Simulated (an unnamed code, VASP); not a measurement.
# TiRe: VASP beside the unnamed code

```
Ti Re
1.0
     3.11800    0.00000    0.00000
     0.00000    3.11800    0.00000
     0.00000    0.00000    3.08682
Ti Re
1 1
Direct
  0.50000 0.50000 0.50000
  0.00000 0.00000 0.00000
```

Change from the starting cell: zz strain of -1 %.

Alike in both runs: task single point; functional PBEsol; k mesh 13 × 13 × 13; occupations fermi-dirac, width 0.05 eV; no spin polarisation.

|  | VASP | unnamed code |
| --- | --- | --- |
| version | VASP 6.6.1 | unnamed code |
| potentials or method | VASP PAW PBE potentials, release 64 (Ti_sv, Re), cutoff 520 eV | all-electron LAPW, scalar-relativistic |

The unnamed code gave:

| Item | Value |
| --- | --- |
| pressure (GPa) | -5.6 |
| traceless stress, the component that is largest in VASP (GPa) | 1.23 |

Task: Which values does VASP return?

Result: Pressure (GPa): -5.7; traceless stress, the component that is largest in VASP (GPa): 1.24.

VASP's potentials were made for PBE, not for PBEsol. The unnamed code ran all-electron here, and VASP with PAW potentials.

Neither program's run includes spin-orbit coupling.

Cost of the runs:

- unnamed code: 69 s of wall time on 1 thread of an Arm Neoverse V1, started by `dft run input.yaml --threads 1 --pin off --max-ram 3072MiB --backend cpu --events-out ev --progress --plain --runs-dir out`.

Each time is that of a single run on a shared host, so it is rough. A time includes anything else that the run computed. The unnamed code was a development build. These times show the scale of the cost.
